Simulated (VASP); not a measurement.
**GePt2: single point with PBEsol**

The system is GePt2.

```
Ge Pt
1.0
     6.64819    0.00000    0.00000
    -3.32409    5.75750    0.00000
     0.00000    0.00000    3.25485
Ge Pt
3 6
Cartesian
  3.3241 1.9192 0.0000
  0.0000 3.8383 0.0000
  0.0000 0.0000 1.6274
  4.1222 0.0000 1.6274
  1.2630 2.1876 1.6274
  -2.0611 3.5700 1.6274
  -0.9416 1.6309 0.0000
  2.3825 4.1266 0.0000
  1.8832 0.0000 0.0000
```

```
Program                : VASP 6.6.1
Task                   : single point
Functional             : PBEsol
Potentials or basis    : VASP PAW PBE potentials, release 64 (Ge_d, Pt)
Cutoff                 : 520 eV
k mesh                 : 6 × 6 × 10
Occupations            : gaussian, width 0.1 eV
Spin                   : no spin polarisation
Dipole correction      : no
Further INCAR settings : ALGO = Fast; EDIFF = 1e-07; NBANDS = 61
```

```json
{
 "Pressure": "25.3 GPa",
 "Largest force": "0.012 eV/Å",
 "Band gap on the k mesh": "zero (bands 51 and 52 overlap by 1.34 eV)"
}
```

Forces on the atoms (eV/Å):
```
Ge   0.000  0.000  0.000
Ge   0.000  0.000  0.000
Ge   0.000  0.000  0.000
Pt  -0.010  0.000  0.000
Pt   0.005  0.008  0.000
Pt   0.005 -0.008  0.000
Pt  -0.006  0.010  0.000
Pt  -0.006 -0.010  0.000
Pt   0.012  0.000  0.000
```

Stress tensor (GPa, compression positive):
```
25.33  0.00  0.00
 0.00 25.33  0.00
 0.00  0.00 25.20
```

Levels at points of the mesh, in eV from the Fermi level:
| k point | band 47 | band 48 | band 49 | band 50 | band 51 | band 52 | band 53 | band 54 | band 55 | band 56 |
| --- | --- | --- | --- | --- | --- | --- | --- | --- | --- | --- |
| (0.00, 0.00, 0.00) | -1.78 | -1.73 | -1.34 | -1.34 | -1.28 | -0.97 | 1.22 | 2.62 | 5.41 | 5.41 |
| (0.50, 0.00, 0.00) | -1.41 | -1.25 | -1.02 | -0.81 | -0.50 | 0.09 | 0.99 | 0.99 | 4.24 | 4.35 |
| (0.00, 0.00, 0.50) | -1.38 | -0.81 | -0.81 | -0.11 | -0.11 | 1.29 | 1.41 | 1.58 | 1.98 | 2.40 |
| (0.50, 0.00, 0.50) | -1.38 | -1.37 | -1.33 | -0.99 | -0.97 | 1.58 | 1.86 | 2.48 | 2.88 | 2.99 |

Run time: 3.4 min on 1 thread of Intel(R) Xeon(R) 6975P-C (Granite Rapids), with other jobs on the host, peak memory 0.39 GiB.

Caveat: the cell stands under pressure; the PAW data sets were made with another functional, which shifts forces and pressure a little; spin-orbit coupling is left out, which moves the levels of the heavy elements.
